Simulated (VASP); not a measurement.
Wanted: the native input for a VASP 6.6.1 run.

```yaml
Task: single point
Functional: LDA
Potentials_or_basis: VASP PAW LDA potentials, release 64 (Si)
Cutoff: 500 eV
k_mesh: 10 × 10 × 6
Occupations: methfessel-paxton, width 0.15 eV
Spin: no spin polarisation
Dipole_correction: no
Further_INCAR_settings: ALGO = Normal; EDIFF = 1e-06; NBANDS = 16
```

The structure of Si lies in POSCAR:

```
Si
1.0
    3.8313170000      0.0000000000      0.0000000000
   -1.9156590000      3.3180180000      0.0000000000
    0.0000000000      0.0000000000      6.4592744400
Si
4
Direct
    0.3333333333      0.6666666667      0.0630090000
    0.6666666667      0.3333333333      0.5630100000
    0.3333333333      0.6666666667      0.4369910000
    0.6666666667      0.3333333333      0.9369900000
```

This isn't the form of Si at room conditions, which is diamond.

The input as run:

INCAR

```
ALGO     = Normal         # electronic algorithm
EDIFF    = 1E-6           # SCF threshold, eV
ENCUT    = 500            # plane-wave cutoff, eV
GGA      = CA             # functional
GGA_COMPAT= False        
ISIF     = 2              # what is computed and relaxed
ISMEAR   = 1              # smearing method
LASPH    = True           # aspherical terms in the spheres
LCHARG   = False          # write CHGCAR
LREAL    = False          # projectors in reciprocal space
LWAVE    = False          # write WAVECAR
NBANDS   = 16             # bands
NELM     = 120            # most SCF steps
PREC     = Accurate       # precision mode
SIGMA    = 0.15           # smearing width, eV
```

KPOINTS

```
k-points
0
Gamma
  10 10 6
```

Potentials or basis: VASP PAW LDA potentials, release 64 (Si).

Launch:

```bash
$ cat potpaw_LDA.64/Si/POTCAR > POTCAR
$ mpirun -np 1 vasp_std > vasp.out
```

Results of the run:

```json
{
  "Pressure": "-3.6 GPa",
  "Largest force": "0.146 eV/Å",
  "Band gap on the k mesh": "0.43 eV (least direct gap 1.08 eV)"
}
```

Caveat: the cell stands under tension.

Wall time 38 s on 1 thread of Intel Xeon 8481C, with other jobs on the host, peak memory 0.18 GiB.
